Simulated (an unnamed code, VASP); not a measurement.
# SrNb: VASP beside the unnamed code

File INCAR:

```
SYSTEM = SrNb
  ALGO = Normal
  EDIFF = 1E-6
  EDIFFG = -0.08
  ENCUT = 600
  GGA = PE
  IBRION = 2
  ISIF = 3
  ISMEAR = 0
  LASPH = .True.
  LCHARG = .False.
  LREAL = .False.
  LWAVE = .False.
  NELM = 80
  NSW = 36
  PREC = Accurate
  SIGMA = 0.2
```

Contents of KPOINTS:

```
k-points
0
Gamma
  5 5 5
  0 0 0
```

POSCAR

```
SrNb
1.0
   -2.6476201100      2.6476201100      3.4419335500
    2.6476201100     -2.6476201100      3.4419335500
    2.6476201100      2.6476201100     -3.4419335500
Sr Nb
2 2
Direct
    0.2500000000      0.7500000000      0.5000000000
    0.5000000000      0.5000000000      0.0000000000
    0.7500000000      0.2500000000      0.5000000000
    0.0000000000      0.0000000000      0.0000000000
```

Input for the unnamed code:

```yaml
crystal:
  lattice:
    - [-2.64762011, 2.64762011, 3.44193355]
    - [2.64762011, -2.64762011, 3.44193355]
    - [2.64762011, 2.64762011, -3.44193355]
  atoms:
    - { symbol: Sr, position: [0.25, 0.75, 0.5] }
    - { symbol: Sr, position: [0.5, 0.5, 0.0] }
    - { symbol: Nb, position: [0.75, 0.25, 0.5] }
    - { symbol: Nb, position: [0.0, 0.0, 0.0] }
basis:
  ecutwfc: 420
kpoints:
  mp_grid: { grid: [5, 5, 5] }
hamiltonian:
  xc: pbe
scf:
  occupations: { method: gaussian, width: 0.2 }
  lower_state_search: "off"
output:
  forces: true
  stress: true
  eigenvalues: true
relax:
  adjacent_minimum: "off"
  f_tol: 0.08
  max_steps: 16
  cell: { stress_tol: 0.8 }
```

Change from the starting cell: species swapped into the LiAg type (I4_1/amd, No. 141).

Alike in both runs: task relaxation of cell and atoms; functional PBE; k mesh 5 × 5 × 5; occupations gaussian, width 0.2 eV; no spin polarisation.

|  | VASP | unnamed code |
| --- | --- | --- |
| version | VASP 6.6.1 | unnamed code |
| potentials or method | VASP PAW PBE potentials, release 64 (Sr_sv, Nb_sv) | scalar-relativistic, plane waves, PAW |
| plane-wave cutoff (eV) | 600 | 420 |
| valence electrons in the cell | 46 | 46 |

```csv
,VASP,unnamed code,unnamed code less VASP
"gap on the k mesh at the Fermi level, each at its own relaxed structure (eV)",none,none,-
relaxed volume (Å³/atom),26.35,26.40,+0.045
relaxed length of the cell vector where the two differ most in proportion (Å),5.280,5.265,-0.0153
```

A gap of «none» marks a metal or a gap that the smearing closes.

Time and hardware:

|  | VASP | unnamed code |
| --- | --- | --- |
| wall time | not given | 21 s |
| run on | 1 core | 1 thread |
| processor | Intel Xeon Platinum 8259CL (Skylake/Cascade Lake) | Arm Neoverse N1 |
| launch command | `mpirun -np 1 vasp_std > vasp.out` | `dft run input.yaml --threads 1 --pin off --max-ram 2560MiB --backend cpu --events-out ev --progress --plain --runs-dir out` |

Each run was timed once on a shared host, so it is rough. The unnamed code's time covers its whole relaxation, of 4 steps. The unnamed code was a development build. These times show the scale of the cost.
